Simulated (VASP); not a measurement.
# AcB (P-6m2) in VASP: a series of runs

Runs on AcB. Level: PBE. Tasks: single point.

Program: VASP 6.6.1. These are calculated values, not measurements. Logs are shortened: lines on timing, memory, paths and dates and some standing lists are left out, and cuts for length are marked.

### 1 The cell of the first run

The structure is hexagonal, space group P-6m2 (No. 187). Conventional cell: a = 4.102 Å, b = 4.102 Å, c = 4.003 Å, α = 90.00°, β = 90.00°, γ = 120.00°. Ac (site symmetry -6m2) has 6 B at 3.10 Å and 8 Ac at 4.00 to 4.10 Å within 4.2 Å. B (site symmetry -6m2) has 6 Ac at 3.10 Å and 8 B at 4.00 to 4.10 Å within 4.2 Å.

### 2 Single point, PBE

The input, INCAR:

```
SYSTEM = AcB
ALGO     = Normal         ! electronic algorithm
EDIFF    = 1E-6           ! SCF threshold, eV
ENCUT    = 520            ! plane-wave cutoff, eV
GGA      = PE             ! functional
ISIF     = 2              ! what is computed and relaxed
ISMEAR   = 0              ! smearing method
LASPH    = .True.         ! aspherical terms in the spheres
LCHARG   = .True.         ! write CHGCAR
LELF     = .True.         ! ELF
LREAL    = .False.        ! projectors in reciprocal space
LVHAR    = .True.       
LWAVE    = .False.        ! write WAVECAR
NBANDS   = 14             ! bands
NELM     = 100            ! most SCF steps
PREC     = Accurate       ! precision mode
SIGMA    = 0.05           ! smearing width, eV
```

The input, KPOINTS:

```
k-points
0
Gamma
  6 6 6
  0 0 0
```

The input, POSCAR:

```
AcB
1.0
    4.1018225196      0.0000000000      0.0000000000
   -2.0509112598      3.5522825038      0.0000000000
    0.0000000000      0.0000000000      4.0031755578
Ac B
1 1
Direct
    0.0000000000      0.0000000000      0.0000000000
    0.6666666667      0.3333333333      0.5000000000
```

Potentials or basis: VASP PAW PBE potentials, release 64 (Ac, B).

Command:

```bash
cat potpaw_PBE.64/Ac/POTCAR potpaw_PBE.64/B/POTCAR > POTCAR
mpirun -np 1 vasp_std > vasp.out
```

OUTCAR:

```text
SYSTEM = AcB
   EDIFF = 1E-6
   ENCUT = 520
   GGA = PE
   ISIF = 2
   ISMEAR = 0
   LASPH = .True.
   LREAL = .False.
   NELM = 100
   PREC = Accurate

 ion  position               nearest neighbor table
   1  0.000  0.000  0.000-
   2  0.667  0.333  0.500-

  LATTYP: Found a hexagonal cell.
 ALAT       =     4.1018225196
 C/A-ratio  =     0.9759504558

  Lattice vectors:

 A1 = (   4.1018225196,   0.0000000000,   0.0000000000)
 A2 = (  -2.0509112598,   3.5522825038,   0.0000000000)
 A3 = (   0.0000000000,   0.0000000000,   4.0031755578)

Analysis of symmetry for initial positions (statically):
=====================================================================
 Subroutine PRICEL returns:
 Original cell was already a primitive cell.

 Routine SETGRP: Setting up the symmetry group for a
 hexagonal supercell.

 Subroutine GETGRP returns: Found 12 space group operations
 (whereof 12 operations were pure point group operations)
 out of a pool of 24 trial point group operations.

The static configuration has the point symmetry D_3h.

Analysis of symmetry for dynamics (positions and initial velocities):
=====================================================================
 Subroutine PRICEL returns:
 Original cell was already a primitive cell.

 Routine SETGRP: Setting up the symmetry group for a
 hexagonal supercell.

 Subroutine GETGRP returns: Found 12 space group operations
 (whereof 12 operations were pure point group operations)
 out of a pool of 24 trial point group operations.

The dynamic configuration has the point symmetry D_3h.

 Subroutine INISYM returns: Found 12 space group operations
 (whereof 12 operations are pure point group operations),
 and found     1 'primitive' translations

----------------------------------------------------------------------------------------

                                     Primitive cell

  volume of cell :      58.3296

  direct lattice vectors                    reciprocal lattice vectors
     4.101822520  0.000000000  0.000000000     0.243794068  0.140754571  0.000000000
    -2.050911260  3.552282504  0.000000000     0.000000000  0.281509142  0.000000000
     0.000000000  0.000000000  4.003175558     0.000000000  0.000000000  0.249801685

  length of vectors
     4.101822520  4.101822520  4.003175558     0.281509142  0.281509142  0.249801685

  position of ions in fractional coordinates (direct lattice)
     0.000000000  0.000000000  0.000000000
     0.666666667  0.333333333  0.500000000

  ion indices of the primitive-cell ions
   primitive index   ion index
                 1           1
                 2           2

----------------------------------------------------------------------------------------

 KPOINTS: k-points

Automatic generation of k-mesh.
 Grid dimensions read from file:
 generate k-points for:    6    6    6

 Generating k-lattice:

  Cartesian coordinates                     Fractional coordinates (reciprocal lattice)
     0.040632345  0.023459095  0.000000000     0.166666667 -0.000000000  0.000000000
     0.000000000  0.046918190  0.000000000     0.000000000  0.166666667  0.000000000
     0.000000000  0.000000000  0.041633614     0.000000000  0.000000000  0.166666667

  Length of vectors
     0.046918190  0.046918190  0.041633614

  Shift w.r.t. Gamma in fractional coordinates (k-lattice)
     0.000000000  0.000000000  0.000000000

 Subroutine IBZKPT returns following result:
 ===========================================

 Found     28 irreducible k-points:

 Following reciprocal coordinates:
            Coordinates               Weight
  0.000000  0.000000  0.000000      1.000000
  0.166667  0.000000  0.000000      6.000000
  0.333333  0.000000  0.000000      6.000000
  0.500000  0.000000  0.000000      3.000000
  0.166667  0.166667  0.000000      6.000000
  0.333333  0.166667  0.000000     12.000000
[... 16 lines left out ...]
  0.166667  0.000000  0.500000      6.000000
  0.333333  0.000000  0.500000      6.000000
 [... further k-points ...]
   k-points           NKPTS =     28   k-points in BZ     NKDIM =     28   number of bands    NBANDS=     14
   number of dos      NEDOS =    301   number of ions     NIONS =      2
   total plane-waves  NPLWV =  30720
   dimension x,y,z NGX =    32 NGY =   32 NGZ =   30
   dimension x,y,z NGXF=    64 NGYF=   64 NGZF=   60
   ions per type =               1   1
   NGX,Y,Z   is equivalent  to a cutoff of  12.97, 12.97, 12.46 a.u.
   NGXF,Y,Z  is equivalent  to a cutoff of  25.94, 25.94, 24.92 a.u.
 SYSTEM =  AcB
   PREC   = accura    normal or accurate (medium, high low for compatibility)
   ISTART =      0    job   : 0-new  1-cont  2-samecut
   ICHARG =      2    charge: 1-file 2-atom 10-const
   ISPIN  =      1    spin polarized calculation?
   LNONCOLLINEAR =      F non collinear calculations
   LSORBIT =      F    spin-orbit coupling
   LASPH  =      T    aspherical Exc in radial PAW
   ENCUT  =  520.0 eV  38.22 Ry    6.18 a.u.   7.63  7.63  7.44*2*pi/ulx,y,z
   NELM   =    100;   NELMIN=  2; NELMDL= -5     # of ELM steps
   EDIFF  = 0.1E-05   stopping-criterion for ELM
   LREAL  =      F    real-space projection
   EDIFFG = 0.1E-04   stopping-criterion for IOM
   NSW    =      0    number of steps for IOM
   IBRION =     -1    ionic relax: 0-MD 1-quasi-New 2-CG
   NFREE  =      0    steps in history (QN), initial steepest desc. (CG)
   ISIF   =      2    stress and relaxation
   ISYM   =      2    0-nonsym 1-usesym 2-fastsym
   POTIM  = 0.5000    time-step for ionic-motion
   TEBEG  =    0.0;   TEEND  =   0.0 temperature during run
   PSTRESS=    0.0 pullay stress
   NELECT =      14.0000    total number of electrons
   NUPDOWN=      -1.0000    fix difference up-down
   EMIN   =  10.00;   EMAX   =-10.00  energy-range for DOS
   EFERMI =   0.00;   METHOD = LEGACY
   ISMEAR =     0;   SIGMA  =   0.05  broadening in eV -4-tet -1-fermi 0-gaus
   EFERMI_NEDOS =   21; number of points for ismear=-14 and -15
   IALGO  =     38    algorithm
   IMIX   =      4    mixing-type and parameters
     AMIX     =   0.40;   BMIX     =  1.00
     AMIX_MAG =   1.60;   BMIX_MAG =  1.00
  volume/ion in A,a.u.               =      29.16       196.81
  Fermi-wavevector in a.u.,A,eV,Ry     =   1.017391  1.922590 14.083176  1.035084
  Thomas-Fermi vector in A             =   2.150789
   LORBIT       =      0    0 simple, 1 ext, 2 COOP (PROOUT), +10 PAW based schemes
   GGA     = PE    functional components
   LHFCALC =     F    Hartree Fock is set to
   AEXX    =    0.0000 exact exchange contribution
   IVDW    =     0    specifies the selected vdW correction
   LEPSILON=     F    determine dielectric tensor
   LRPA    =     F    only Hartree local field effects (RPA)
 non-spin polarized calculation
 Gauss-broadening in eV      SIGMA  =   0.05
  energy-cutoff  :      520.00
  volume of cell :       58.33
 maximum number of plane-waves:      1593
 NGX is ok and might be reduce to    32
   NGX = 15   NGY = 15   NGZ = 15

 number of electron      14.0000000 magnetization

 Free energy of the ion-electron system (eV)
  ---------------------------------------------------
  ext. energy  EPLUGINS =         0.00000000
  ---------------------------------------------------
  free energy    TOTEN  =        -9.07110465 eV

  energy without entropy =       -9.06659219  energy(sigma->0) =       -9.06884842

 E-fermi :   4.7809     XC(G=0):  -9.3380

 val. band max:        4.7674594020   @ k =   0.1667   0.0000   0.3333
 cond. band min:       4.8004330553   @ k =   0.3333   0.1667   0.0000
 fundamental gap:      0.0329736533
 Fermi energy:         4.7808633919

 k-point     1 :       0.0000    0.0000    0.0000
  band No.  band energies     occupation
      1     -30.3422      2.00000
      2      -9.7895      2.00000
      3      -9.7375      2.00000
      4      -9.7375      2.00000
      5      -1.9755      2.00000
      6       4.6008      2.00000
      7       4.8617      0.02229
      8       4.8617      0.02229
      9       6.0394      0.00000
     10       7.1926      0.00000
     11       9.0006      0.00000
     12       9.0006      0.00000
     13      10.0560      0.00000
     14      10.0560      0.00000

 k-point     2 :       0.1667    0.0000    0.0000
  band No.  band energies     occupation
      1     -30.3313      2.00000
      2      -9.9806      2.00000
      3      -9.7889      2.00000
      4      -9.7580      2.00000
      5      -1.5679      2.00000
      6       3.9983      2.00000
      7       4.9966      0.00000
      8       5.1240      0.00000
      9       5.6176      0.00000
     10       7.9611      0.00000
     11       8.6295      0.00000
     12       8.8896      0.00000
     13       9.7980      0.00000
     14       9.8572      0.00000

 k-point     3 :       0.3333    0.0000    0.0000
  band No.  band energies     occupation
      1     -30.3092      2.00000
      2     -10.4151      2.00000
      3      -9.8890      2.00000
      4      -9.6938      2.00000
      5      -0.7483      2.00000
      6       3.0613      2.00000
      7       4.9531      0.00000
      8       5.3337      0.00000
      9       5.5810      0.00000
     10       7.8346      0.00000
     11       9.0884      0.00000
     12       9.2952      0.00000
     13       9.6090      0.00000
     14       9.9967      0.00000

 k-point     4 :       0.5000    0.0000    0.0000
  band No.  band energies     occupation
      1     -30.2982      2.00000
      2     -10.6123      2.00000
      3      -9.9378      2.00000
      4      -9.6612      2.00000
      5      -0.3108      2.00000
      6       2.7275      2.00000
      7       4.6730      1.99771
      8       5.0234      0.00000
      9       5.7503      0.00000
     10       8.8358      0.00000
     11       9.0694      0.00000
     12       9.5110      0.00000
     13       9.5539      0.00000
     14      10.2124      0.00000

 k-point     5 :       0.1667    0.1667    0.0000
  band No.  band energies     occupation
      1     -30.3148      2.00000
      2     -10.2705      2.00000
      3      -9.9119      2.00000
      4      -9.7100      2.00000
      5      -0.9389      2.00000
      6       3.3380      2.00000
      7       5.1245      0.00000
      8       5.2348      0.00000
      9       5.4892      0.00000
     10       7.6095      0.00000
     11       8.9178      0.00000
[... 276 lines left out ...]
 k-point    22 :       0.0000    0.0000    0.5000
  band No.  band energies     occupation
      1     -30.3118      2.00000
      2     -10.5916      2.00000
      3      -9.6634      2.00000
      4      -9.6634      2.00000
      5       0.2058      2.00000
      6       1.8382      2.00000
      7       5.3260      0.00000
      8       5.3260      0.00000
      9       7.1683      0.00000
     10       7.1683      0.00000
     11       7.6598      0.00000
     12       8.5854      0.00000
     13       8.5854      0.00000
     14       9.2715      0.00000

 k-point    23 :       0.1667    0.0000    0.5000
  band No.  band energies     occupation
      1     -30.3011      2.00000
      2     -10.5368      2.00000
      3      -9.8815      2.00000
      4      -9.7106      2.00000
      5      -0.0200      2.00000
      6       2.4154      2.00000
      7       4.9866      0.00000
      8       5.0237      0.00000
      9       6.0957      0.00000
     10       7.6444      0.00000
     11       8.4472      0.00000
     12       9.1002      0.00000
     13       9.1448      0.00000
     14       9.4713      0.00000

 k-point    24 :       0.3333    0.0000    0.5000
  band No.  band energies     occupation
      1     -30.2797      2.00000
      2     -10.4230      2.00000
      3     -10.2799      2.00000
      4      -9.8029      2.00000
      5      -0.4483      2.00000
      6       3.2112      2.00000
      7       4.4071      2.00000
      8       4.4917      2.00000
      9       6.1862      0.00000
     10       8.6887      0.00000
     11       8.8130      0.00000
     12       9.9402      0.00000
     13      10.0462      0.00000
     14      10.2170      0.00000

 [... further k-points ...]

------------------------ aborting loop because EDIFF is reached ----------------------------------------

  FORCE on cell =-STRESS in cart. coord.  units (eV):
  Direction    XX          YY          ZZ          XY          YZ          ZX
  --------------------------------------------------------------------------------------
  -------------------------------------------------------------------------------------
  Total       -1.9362145     -1.9362145     -2.5864265      0.0000000      0.0000000      0.0000000
  in kB      -53.1832714    -53.1832714    -71.0430717      0.0000000      0.0000000      0.0000000
  external PRESSURE =     -59.1365382 kB  Pullay stress =       0.0000000 kB

 VOLUME and BASIS-vectors are now :
 -----------------------------------------------------------------------------
  energy-cutoff  :      520.00
  volume of cell :       58.33
      direct lattice vectors                 reciprocal lattice vectors
     4.101822520  0.000000000  0.000000000     0.243794068  0.140754571  0.000000000
    -2.050911260  3.552282504  0.000000000     0.000000000  0.281509142  0.000000000
     0.000000000  0.000000000  4.003175558     0.000000000  0.000000000  0.249801685

 POSITION                                       TOTAL-FORCE (eV/Angst)
 -----------------------------------------------------------------------------------
      0.00000      0.00000      0.00000        -0.000000      0.000000      0.000000
      2.05091      1.18409      2.00159         0.000000     -0.000000      0.000000
 -----------------------------------------------------------------------------------
    total drift:                               -0.000000      0.000000      0.000000

  FREE ENERGIE OF THE ION-ELECTRON SYSTEM (eV)
  ---------------------------------------------------
  free  energy   TOTEN  =        -9.0711046512 eV

  energy  without entropy=       -9.0665921907  energy(sigma->0) =       -9.06884842
```

It took 11 s on 1 thread of Intel Xeon 6975P-C (Granite Rapids), shared host; peak memory 0.2 GiB.

What came out:

| Property | Result |
| --- | --- |
| Free energy | -9.0711 eV |
| Pressure | -5.9 GPa |
| Band gap on the k mesh | zero (bands 7 and 8 overlap by 1.03 eV) |

Caveat: the cell stands under tension; spin-orbit coupling is left out, which moves the levels of the heavy elements.

### 3 Single point, PBE

This run uses another cell than the first one, of 24.99 Å³/atom.

The input, INCAR:

```
PREC     = Accurate       # precision mode
ENCUT    = 520            # plane-wave cutoff, eV
EDIFF    = 1E-6           # SCF threshold, eV
ISMEAR   = 0              # smearing method
SIGMA    = 0.05           # smearing width, eV
LREAL    = F              # projectors in reciprocal space
LASPH    = T              # aspherical terms in the spheres
NELM     = 100            # most SCF steps
ALGO     = Normal         # electronic algorithm
ISIF     = 2              # what is computed and relaxed
LWAVE    = F              # write WAVECAR
LCHARG   = T              # write CHGCAR
GGA      = PE             # functional
LELF     = T              # ELF
LVHAR    = T            
NBANDS   = 14             # bands
```

The input, KPOINTS:

```
regular mesh
0
Gamma
  10 10 10
```

The input, POSCAR:

```
AcB
1.0
    4.0895794438      0.0000000000      0.0000000000
   -2.0447897219      3.5416796892      0.0000000000
    0.0000000000      0.0000000000      3.4505889360
Ac B
1 1
Direct
    0.0000000000      0.0000000000      0.0000000000
    0.6666666667      0.3333333333      0.5000000000
```

Potentials or basis: VASP PAW PBE potentials, release 64 (Ac, B).

Command:

```bash
cat potpaw_PBE.64/Ac/POTCAR potpaw_PBE.64/B/POTCAR > POTCAR
mpirun -np 1 vasp_std > vasp.out
```

It took 28 s on 1 thread of Intel Xeon 6975P-C (Granite Rapids), shared host; peak memory 0.22 GiB.

It converged, with:

```yaml
Free_energy: -9.2988 eV
Pressure: 0.2 GPa
Band_gap_on_the_k_mesh: zero (bands 7 and 8 overlap by 0.90 eV)
```

Levels at points of the mesh, in eV from the Fermi level:
```tsv
k point	band 4	band 5	band 6	band 7	band 8	band 9	band 10	band 11
(0.00, 0.00, 0.00)	-13.67	-7.09	-0.60	-0.60	-0.22	2.15	2.29	4.42
(0.50, 0.00, 0.00)	-13.55	-5.28	-1.93	0.19	0.89	0.93	4.02	4.85
(0.00, 0.00, 0.50)	-13.95	-4.07	-3.03	-0.17	-0.17	2.80	2.80	3.31
(0.50, 0.00, 0.50)	-14.14	-5.70	-1.63	-1.20	-0.51	3.02	5.05	5.24
```

Caveat: spin-orbit coupling is left out, which moves the levels of the heavy elements.

The gap in the log of VASP goes by the Fermi energy; the results here count the filled bands.